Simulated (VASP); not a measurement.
# DyMgF (Pmmn) in VASP: notebook, part 3 of 3

VASP 6.6.1. Earlier steps stand in the parts before.

### 5 Relaxation of cell and atoms, PBE

This run uses another cell than the first one, of 20.59 Å³/atom.

The input, INCAR:

```
PREC = Accurate
ENCUT = 600
EDIFF = 1E-7
ISMEAR = 0
SIGMA = 0.1
LREAL = F
LASPH = T
NELM = 200
ALGO = Normal
ISIF = 3
LWAVE = F
LCHARG = F
GGA = PE
IBRION = 2
NSW = 90
EDIFFG = -0.04
GGA_COMPAT = F
NELMIN = 4
LMAXMIX = 6
```

The input, KPOINTS:

```
Automatic mesh
0
Gamma
  6 4 4
```

The input, POSCAR:

```
DyMgF
1.0
    3.2883836929      0.0000000000      0.0000000000
    0.0000000000      5.8279722035      0.0000000000
    0.0000000000      0.0000000000      6.4448832450
Dy Mg F
2 2 2
Direct
    0.0000000000      0.0000000000      0.9120972696
    0.5000000000      0.5000000000      0.0879027304
    0.0000000000      0.5000000000      0.6488859574
    0.5000000000      0.0000000000      0.3511140426
    0.0000000000      0.0000000000      0.5479856989
    0.5000000000      0.5000000000      0.4520143011
```

Potentials or basis: VASP PAW PBE potentials, release 64 (Dy_3, Mg, F), 4f in core.

Launch:

```console
$ cat potpaw_PBE.64/Dy_3/POTCAR potpaw_PBE.64/Mg/POTCAR potpaw_PBE.64/F/POTCAR > POTCAR
$ mpirun -np 1 vasp_std > vasp.out
```

OUTCAR:

```text
PREC = Accurate
   ENCUT = 600
   EDIFF = 1E-7
   ISMEAR = 0
   LREAL = F
   LASPH = T
   NELM = 200
   ISIF = 3
   GGA = PE
   IBRION = 2
   NSW = 90
   EDIFFG = -0.04
   NELMIN = 4

 ion  position               nearest neighbor table
   1  0.000  0.000  0.912-   5 2.35   4 3.27   4 3.27   3 3.37   3 3.37   2 3.53   2 3.53   2 3.53
                             2 3.53
   2  0.500  0.500  0.088-   6 2.35   3 3.27   3 3.27   4 3.37   4 3.37   1 3.53   1 3.53   1 3.53
                             1 3.53
   3  0.000  0.500  0.649-   6 2.08   6 2.08   2 3.27   2 3.27   1 3.37   1 3.37
   4  0.500  0.000  0.351-   5 2.08   5 2.08   1 3.27   1 3.27   2 3.37   2 3.37
   5  0.000  0.000  0.548-   4 2.08   4 2.08   1 2.35
   6  0.500  0.500  0.452-   3 2.08   3 2.08   2 2.35

  LATTYP: Found a simple orthorhombic cell.
 ALAT       =     3.2883836929
 B/A-ratio  =     1.7722908115
 C/A-ratio  =     1.9598939318

  Lattice vectors:

 A1 = (   3.2883836929,   0.0000000000,   0.0000000000)
[... 192 lines left out ...]

  FORCE on cell =-STRESS in cart. coord.  units (eV):
  Direction    XX          YY          ZZ          XY          YZ          ZX
  --------------------------------------------------------------------------------------
  -------------------------------------------------------------------------------------
  Total       -0.2309131      0.4624504      2.4077890      0.0000000      0.0000000      0.0000000
  in kB       -2.9953262      5.9987500     31.2330218      0.0000000      0.0000000      0.0000000
  external PRESSURE =      11.4121485 kB  Pullay stress =       0.0000000 kB
[... 227 lines left out ...]
--------------------------------------- Ionic step        7  -------------------------------------------

 number of electron      35.9999993 magnetization

 Free energy of the ion-electron system (eV)
  ---------------------------------------------------
  ext. energy  EPLUGINS =         0.00000000
  ---------------------------------------------------
  free energy    TOTEN  =       -24.96523885 eV

  energy without entropy =      -24.94552096  energy(sigma->0) =      -24.95537990

 E-fermi :   3.4996     XC(G=0):  -9.3235

 val. band max:        3.4953703268   @ k =   0.1667   0.0000   0.5000
 cond. band min:       3.5139834353   @ k =   0.3333   0.2500   0.0000
 fundamental gap:      0.0186131084
 Fermi energy:         3.4995974314

 k-point     1 :       0.0000    0.0000    0.0000
  band No.  band energies     occupation
      1     -22.6504      2.00000
      2     -22.5529      2.00000
      3     -20.1900      2.00000
      4     -19.9612      2.00000
      5     -19.9543      2.00000
      6     -19.7210      2.00000
[... 589 lines left out ...]
     21       4.9264      0.00000
     22       4.9264      0.00000

 [... further k-points ...]

------------------------ aborting loop because EDIFF is reached ----------------------------------------

  FORCE on cell =-STRESS in cart. coord.  units (eV):
  Direction    XX          YY          ZZ          XY          YZ          ZX
  --------------------------------------------------------------------------------------
  -------------------------------------------------------------------------------------
  Total        0.0224875     -0.0509737     -0.0190557      0.0000000      0.0000000      0.0000000
  in kB        0.2880089     -0.6528455     -0.2440563      0.0000000      0.0000000      0.0000000
  external PRESSURE =      -0.2029643 kB  Pullay stress =       0.0000000 kB
[... 21 lines left out ...]
  FREE ENERGIE OF THE ION-ELECTRON SYSTEM (eV)
  ---------------------------------------------------
  free  energy   TOTEN  =       -24.9652388462 eV

  energy  without entropy=      -24.9455209581  energy(sigma->0) =      -24.95537990

 reached required accuracy - stopping structural energy minimisation
```

CONTCAR:

```text
DyMgF
   1.00000000000000
     3.2470651668145791    0.0000000000000000    0.0000000000000000
     0.0000000000000000    5.8309390295711108    0.0000000000000000
     0.0000000000000000    0.0000000000000000    6.6071878363422627
  Dy              Mg              F
     2     2     2
Direct
     0.0000000000000000    0.0000000000000000    0.9116952294440044
     0.5000000000000000    0.5000000000000000    0.0883047705559955
     0.0000000000000000    0.5000000000000000    0.6495779211576320
     0.5000000000000000    0.0000000000000000    0.3504220788423680
     0.0000000000000000    0.0000000000000000    0.5481640922252664
     0.5000000000000000    0.5000000000000000    0.4518359077747336

  0.00000000E+00  0.00000000E+00  0.00000000E+00
  0.00000000E+00  0.00000000E+00  0.00000000E+00
  0.00000000E+00  0.00000000E+00  0.00000000E+00
  0.00000000E+00  0.00000000E+00  0.00000000E+00
  0.00000000E+00  0.00000000E+00  0.00000000E+00
  0.00000000E+00  0.00000000E+00  0.00000000E+00
```

Wall time 11 min (1 thread of Intel Xeon 6975P-C (Granite Rapids), shared host); peak memory 0.35 GiB.

What came out:

```yaml
Free_energy: -24.9652 eV
Relaxed_volume: 20.85 Å³/atom
Relaxed_cell: a = 3.247 Å, b = 5.831 Å, c = 6.607 Å, α = 90.00°, β = 90.00°, γ = 90.00°
Space_group_after_relaxing_to_0.1_Å: Pmmn (No. 59)
Energy_gained_by_relaxing: 5.3 meV/atom
Ionic_steps: 7
Pressure_after_relaxing: 0.0 GPa
Largest_force_after_relaxing: 0.037 eV/Å
Band_gap_on_the_k_mesh: zero (bands 18 and 19 overlap by 0.33 eV)
```

Forces on the atoms (eV/Å):
```
Dy   0.000  0.000 -0.005
Dy   0.000  0.000  0.005
Mg   0.000  0.000  0.037
Mg   0.000  0.000 -0.037
F    0.000  0.000  0.007
F    0.000  0.000 -0.007
```

Step by step:
```csv
step,energy change (eV),largest force (eV/Å),pressure (GPa),volume (Å³)
1,0.0000,0.0285,1.14,123.51
2,-0.0266,0.0285,-0.24,126.14
3,-0.0269,0.0293,-0.42,126.51
4,-0.0304,0.0422,-0.19,125.76
5,-0.0311,0.0581,-0.04,125.29
6,-0.0311,0.0590,-0.03,125.26
7,-0.0315,0.0370,-0.02,125.10
```

Final structure:
```
CELL_PARAMETERS angstrom
3.24707 0.00000 0.00000
0.00000 5.83094 0.00000
0.00000 0.00000 6.60719
ATOMIC_POSITIONS crystal
Dy 0.00000 0.00000 0.91170
Dy 0.50000 0.50000 0.08830
Mg 0.00000 0.50000 0.64958
Mg 0.50000 0.00000 0.35042
F 0.00000 0.00000 0.54816
F 0.50000 0.50000 0.45184
```

Caveat: spin-orbit coupling is left out, which moves the levels of the heavy elements; the 4f electrons are frozen in the core, so they carry no moment and show no levels; the run has no spin polarisation. With open d or f shells a metallic result of PBE can be an artefact of self-interaction; +U or a hybrid may open a gap.

### 6 Summary

```tsv
task	cell	k mesh	gap on the mesh (eV)	pressure (GPa)	largest force (eV/Å)
single point	a = 3.328, b = 3.576, c = 10.840 Å, 6 atoms, atomic positions A	6 × 6 × 2	none	0.0	0.05
single point	a = 3.288, b = 5.828, c = 6.445 Å, 6 atoms, atomic positions B	6 × 4 × 4	none	1.2	0.03
single point	a = 3.245, b = 5.810, c = 6.601 Å, 6 atoms, atomic positions C	6 × 4 × 4	none	0.2	0.05
relaxation of cell and atoms	relaxed from a = 3.288, b = 5.828, c = 6.445 Å, 6 atoms, atomic positions B	6 × 4 × 4	none	0.0	0.04
```

Alike in all rows: level PBE; potentials or basis VASP PAW PBE potentials, release 64 (Dy_3, Mg, F), 4f in core; no spin polarisation; cutoff (eV) 600; smearing gaussian 0.1 eV.

Caveats: spin-orbit coupling is left out, which moves the levels of the heavy elements; the 4f electrons are frozen in the core, so they carry no moment and show no levels; the run has no spin polarisation.

Absolute energies hang on the potentials; compare differences alone.

The gap in the log of VASP goes by the Fermi energy; the results here count the filled bands.